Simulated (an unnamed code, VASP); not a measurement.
# LiHF2: VASP beside the unnamed code

The input POSCAR:

```
LiHF2
1.0
    2.5474960000     -1.5348990000      0.0000000000
    2.5474960000      1.5348990000      0.0000000000
   -2.5269440000      0.0000000000      4.2015200000
Li H F
1 1 2
Direct
    0.0000000000      0.0000000000      0.0000000000
    0.0000000000      0.0000000000      0.5000000000
    0.2098030000      0.2098030000      0.7507020000
    0.7901970000      0.7901970000      0.2492980000
```

File INCAR.step1:

```
SYSTEM = LiHF2
PREC = Accurate ; ENCUT = 830
ISMEAR = 0 ; SIGMA = 0.01
LREAL = .FALSE. ; LASPH = .TRUE.
NELM = 120 ; NBANDS = 17
GGA = PE ; ALGO = Normal
EDIFF = 1E-5 ; LWAVE = .TRUE.
LCHARG = .FALSE. ; GGA_COMPAT = .FALSE.
```

Contents of INCAR.step2:

```
SYSTEM = LiHF2
PREC = Accurate ; ENCUT = 830
EDIFF = 1E-6 ; ISMEAR = 0
SIGMA = 0.01 ; LREAL = .FALSE.
LASPH = .TRUE. ; NELM = 120
ALGO = Normal ; ISIF = 2
LWAVE = .FALSE. ; LCHARG = .FALSE.
METAGGA = R2SCAN ; LMIXTAU = .TRUE.
NBANDS = 17 ; ISTART = 1
GGA_COMPAT = .FALSE.
```

KPOINTS

```
regular mesh
0
G
  4 4 3
  0 0 0
```

Input for the unnamed code:

```yaml
crystal:
  lattice:
    - [2.547496, -1.534899, 0.0]
    - [2.547496, 1.534899, 0.0]
    - [-2.526944, 0.0, 4.20152]
  atoms:
    - { symbol: Li, position: [0.0, 0.0, 0.0] }
    - { symbol: H, position: [0.0, 0.0, 0.5] }
    - { symbol: F, position: [0.209803, 0.209803, 0.750702] }
    - { symbol: F, position: [0.790197, 0.790197, 0.249298] }
basis:
  ecutwfc: 630.0
kpoints:
  mp_grid:
    grid: [4, 4, 3]
hamiltonian:
  xc: r2scan
scf:
  algorithm: density_mixing
  convergence:
    dr2_threshold: 1.0e-05
  occupations:
    method: fixed
output:
  forces: true
```

Alike in both runs: task single point; functional r2SCAN; k mesh 4 × 4 × 3; no spin polarisation.

|  | VASP | unnamed code |
| --- | --- | --- |
| version | VASP 6.6.1 | unnamed code |
| potentials or method | VASP PAW PBE potentials, release 64 (Li_sv, H, F), cutoff 830 eV | plane waves, PAW |
| occupations | gaussian, width 0.01 eV | fixed |
| valence electrons in the cell | 18 | 18 |

|  | VASP | unnamed code | unnamed code less VASP |
| --- | --- | --- | --- |
| rms of the force components (eV/Å) | 0.034 | 0.046 | +0.0120 |

VASP's potentials were made for PBE, not for r2SCAN. Atom by atom the forces differ by 0.042 eV/Å (rms over components). The unnamed code's warnings: force scf threshold loose.

The k mesh is coarse, so the values compare programs but aren't converged.
